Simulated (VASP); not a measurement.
Hg2O:

```xyz
3
Lattice="4.4550 0.0000 0.0000 -2.2275 3.8581 0.0000 0.0000 0.0000 4.4001" Properties=species:S:1:pos:R:3 pbc="T T T"
Hg    0.0000    2.5721    2.2000
Hg    2.2275    1.2860    2.2000
O     0.0000    0.0000    0.0000
```

The cell was generated, and may not be a known phase.

```yaml
Program: VASP 6.6.1
Task: relaxation of cell and atoms
Functional: PBE
Potentials_or_basis: VASP PAW PBE potentials, release 64 (Hg, O)
Cutoff: 600 eV
k_mesh: 4 × 4 × 3
Occupations: gaussian, width 0.15 eV
Spin: no spin polarisation
```

At the start: pressure 3.4 GPa; volume 25.21 Å³/atom.

Task: How do energy, volume and symmetry change on relaxing?

Result: Over 13 steps the energy falls by 348.5 meV/atom and the volume is 19.74 Å³/atom (-21.7 %); space group P6/mmm (No. 191, to 0.1 Å) before and after.

The path:
```csv
step,energy change (eV),largest force (eV/Å),pressure (GPa),volume (Å³)
1,0.0000,0.0000,3.35,75.63
2,-0.3829,0.0000,-3.49,81.08
3,-0.3827,0.0000,-3.44,81.02
4,-0.5465,0.0000,-3.34,75.51
5,-0.8743,0.0000,0.51,59.68
6,-0.8791,0.0000,2.92,56.71
7,-0.8809,0.0000,1.72,58.04
8,-0.9420,0.0000,0.53,58.16
9,-0.7642,0.0000,6.53,57.31
10,-0.9683,0.0000,0.43,58.16
11,-1.0396,0.0000,1.49,57.91
12,-1.0319,0.0000,-1.87,61.31
13,-1.0455,0.0000,0.03,59.22
```

Final structure:
```
Hg O
1.0
     4.97346    0.00000    0.00000
    -2.48673    4.30714    0.00000
     0.00000    0.00000    2.76459
Hg O
2 1
Direct
  0.33333 0.66667 0.50000
  0.66667 0.33333 0.50000
  0.00000 0.00000 0.00000
```

Caveat: the k points lie up to 0.76 Å⁻¹ apart in the final cell; the volume moved by over 15 % at a fixed basis, so the end points are rough.

Timing: the PBE cell relaxation behind this (3 atoms in its input) took 3.4 min (wall time) on one MPI rank of Intel Xeon 8481C. Launch command: `mpirun -np 1 vasp_std > vasp.out`. The host was shared, so the time is rough.
